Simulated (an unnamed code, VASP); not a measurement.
**CdSe: VASP beside the unnamed code**

```xyz
2
Lattice="0.0000 2.8665 2.8665 2.8665 0.0000 2.8665 2.8665 2.8665 0.0000" Properties=species:S:1:pos:R:3 pbc="T T T"
Cd    2.8665    2.8665    2.8665
Se    0.0000    0.0000    0.0000
```

Alike in both runs: task relaxation of cell and atoms; functional PBE; k mesh 16 × 16 × 16; occupations gaussian, width 0.1 eV; no spin polarisation.

|  | VASP | unnamed code |
| --- | --- | --- |
| version | VASP 6.6.1 | unnamed code |
| potentials or method | VASP PAW PBE potentials, release 64 (Cd, Se) | scalar-relativistic, plane waves, PAW |
| plane-wave cutoff (eV) | 600 | 420 |
| valence electrons in the cell | 18 | 36 |

The unnamed code gave:

```
gap on the k mesh at the Fermi level, each at its own relaxed structure (eV)  : none
relaxed volume (Å³/atom)                                                      : 23.60
relaxed length of the cell vector where the two differ most in proportion (Å) : 4.057
```

Question: Estimate VASP's values.

Answer: gap on the k mesh at the Fermi level, each at its own relaxed structure (eV): none; relaxed volume (Å³/atom): 23.71; relaxed length of the cell vector where the two differ most in proportion (Å): 4.063.

A gap of «none» marks a metal or a gap that the smearing closes. VASP's potentials hold 18 valence electrons a cell and the unnamed code's 36, so a difference there can come from the potentials and not from the codes.

How long it took:

- unnamed code: 17 s of wall time on 1 thread of an Intel Xeon Platinum 8488C (Sapphire Rapids), started by `dft run input.yaml --threads 1 --pin off --max-ram 2560MiB --backend cpu --events-out ev --progress --plain --runs-dir out`.

Each time is that of a single run on a host shared with other jobs, which can slow it. The unnamed code's time covers its whole relaxation, of 4 steps. The unnamed code was a development build. These times show the scale of the cost.
